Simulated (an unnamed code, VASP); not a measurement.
**One calculation of ScInTeSe, two programs**

```
CELL_PARAMETERS angstrom
4.10228 0.00000 0.00000
-2.05114 3.55268 0.00000
0.00000 0.00000 7.95569
ATOMIC_POSITIONS crystal
Sc 0.00000 0.00000 0.99151
In 0.00000 0.00000 0.50895
Te 0.33333 0.66667 0.21517
Se 0.66667 0.33333 0.81936
```

Alike in both runs: functional PBE; k mesh 4 × 4 × 2; occupations gaussian, width 0.15 eV; no spin polarisation.

The unnamed code relaxed the structure, and its values are those at the end. VASP's run is a single point on that final structure, the one shown.

|  | VASP | unnamed code |
| --- | --- | --- |
| version | VASP 6.6.1 | unnamed code |
| potentials or method | VASP PAW PBE potentials, release 64 (Sc_sv, In_d, Te, Se) | scalar-relativistic, plane waves, PAW |
| plane-wave cutoff (eV) | 520 | 420 |
| valence electrons in the cell | 36 | 56 |

The unnamed code gave:

- gap on the k mesh at the Fermi level (eV): none
- pressure (GPa): 0.0
- rms of the force components (eV/Å): 0.006

Which values does VASP return?

gap on the k mesh at the Fermi level (eV): none; pressure (GPa): 0.1; rms of the force components (eV/Å): 0.010.

A gap of «none» marks a metal or a gap that the smearing closes. VASP's potentials hold 36 valence electrons a cell and the unnamed code's 56, so a difference there can come from the potentials and not from the codes.

The k mesh is coarse, so the values compare programs but aren't converged. Spin-orbit coupling is off throughout.

Cost of the runs:

|  | unnamed code | VASP |
| --- | --- | --- |
| wall time | 23 s | not given |
| run on | 1 thread | 1 core |
| processor | Intel Xeon at 2.7 GHz | Intel Xeon Platinum 8259CL (Skylake/Cascade Lake) |
| launch command | `dft run input.yaml --threads 1 --pin off --max-ram 2560MiB --backend cpu --events-out ev --progress --plain --runs-dir out` | `mpirun -np 1 vasp_std > vasp.out` |

Each run was timed once on a host shared with other jobs, which can slow it. The unnamed code's time covers its whole relaxation, of 7 steps. The unnamed code was a development build. These times show the scale of the cost.
